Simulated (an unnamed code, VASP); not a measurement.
# One calculation of ZrH3, two programs

```
CELL_PARAMETERS angstrom
3.12604 0.00000 0.00000
0.00000 3.12604 0.00000
0.00000 0.00000 3.12604
ATOMIC_POSITIONS crystal
Zr 0.00002 0.00018 0.99990
H 0.99874 0.48105 0.49919
H 0.49729 0.99156 0.50502
H 0.50180 0.51100 0.00518
```

Alike in both runs: task single point; functional PBEsol; k mesh 4 × 4 × 4; no spin polarisation.

|  | VASP | unnamed code |
| --- | --- | --- |
| version | VASP 6.6.1 | unnamed code |
| potentials or method | VASP PAW PBE potentials, release 64 (Zr_sv, H), cutoff 500 eV | plane waves, PAW |
| occupations | fermi-dirac, width 0.1 eV | fermi-dirac |
| valence electrons in the cell | 15 | 15 |

```csv
,VASP,unnamed code,unnamed code less VASP
rms of the force components (eV/Å),0.044,0.043,-0.0005
```

VASP's potentials were made for PBE, not for PBEsol. Atom by atom the forces differ by 0.001 eV/Å (rms over components). The unnamed code's warnings: force scf threshold loose.

The k mesh is coarse, so the values compare programs but aren't converged.
